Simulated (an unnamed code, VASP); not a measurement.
## Two plane-wave programs on Cs2Au

INCAR

```
SYSTEM = Cs2Au
  PREC = Accurate
  ENCUT = 600
  EDIFF = 1E-6
  ISMEAR = 0
  SIGMA = 0.1
  LREAL = .False.
  LASPH = .True.
  NELM = 60
  ALGO = Normal
  ISIF = 3
  LWAVE = .False.
  LCHARG = .False.
  GGA = PE
  IBRION = 2
  NSW = 90
  EDIFFG = -0.04
```

The input KPOINTS:

```
regular mesh
0
Gamma
  6 6 4
  0 0 0
```

POSCAR

```
Cs2Au
1.0
    4.7919823000      0.0000000000      0.0000000000
   -2.3959911500      4.1499784100      0.0000000000
    0.0000000000      0.0000000000      5.3108592500
Cs Au
2 1
Direct
    0.3333333300      0.6666666700      0.5000000000
    0.6666666700      0.3333333300      0.5000000000
    0.0000000000      0.0000000000      0.0000000000
```

Input for the unnamed code:

```yaml
crystal:
  lattice:
    - [4.7919823, 0.0, 0.0]
    - [-2.39599115, 4.14997841, 0.0]
    - [0.0, 0.0, 5.31085925]
  atoms:
    - { symbol: Cs, position: [0.33333333, 0.66666667, 0.5] }
    - { symbol: Cs, position: [0.66666667, 0.33333333, 0.5] }
    - { symbol: Au, position: [0.0, 0.0, 0.0] }
basis:
  ecutwfc: 420
kpoints:
  mp_grid: { grid: [6, 6, 4] }
hamiltonian:
  xc: pbe
scf:
  occupations: { method: gaussian, width: 0.1 }
  lower_state_search: "off"
output:
  forces: true
  stress: true
  eigenvalues: true
relax:
  adjacent_minimum: "off"
  f_tol: 0.04
  max_steps: 70
  cell: { stress_tol: 0.4 }
```

Change from the starting cell: species swapped into the HfB2 type (P6/mmm, No. 191).

Alike in both runs: task relaxation of cell and atoms; functional PBE; k mesh 6 × 6 × 4; occupations gaussian, width 0.1 eV; no spin polarisation.

|  | VASP | unnamed code |
| --- | --- | --- |
| version | VASP 6.6.1 | unnamed code |
| potentials or method | VASP PAW PBE potentials, release 64 (Cs_sv, Au), cutoff 600 eV | scalar-relativistic, plane waves, PAW |
| valence electrons in the cell | 29 | 37 |

|  | VASP | unnamed code | unnamed code less VASP |
| --- | --- | --- | --- |
| gap on the k mesh at the Fermi level, each at its own relaxed structure (eV) | none | none | - |
| relaxed volume (Å³/atom) | 50.02 | 46.21 | -3.813 |
| relaxed cell length with the largest relative difference (Å) | 4.303 | 4.121 | -0.1824 |

A gap of «none» marks a metal or a gap that the smearing closes. One of these differences is far larger than is usual between the two programs; its cause wasn't traced. VASP's potentials hold 29 valence electrons a cell and the unnamed code's 37, so a difference there can come from the potentials and not from the codes.

Spin-orbit coupling is off throughout. Noted on VASP's run: the volume moved by over 15 %.

Wall times: PBE cell relaxation in the unnamed code, 53 s on one thread of Intel Xeon Platinum 8259CL (Skylake/Cascade Lake). The times give a sense of scale, and aren't a controlled comparison. The hosts were shared, so the times are rough. The unnamed code was a development build.
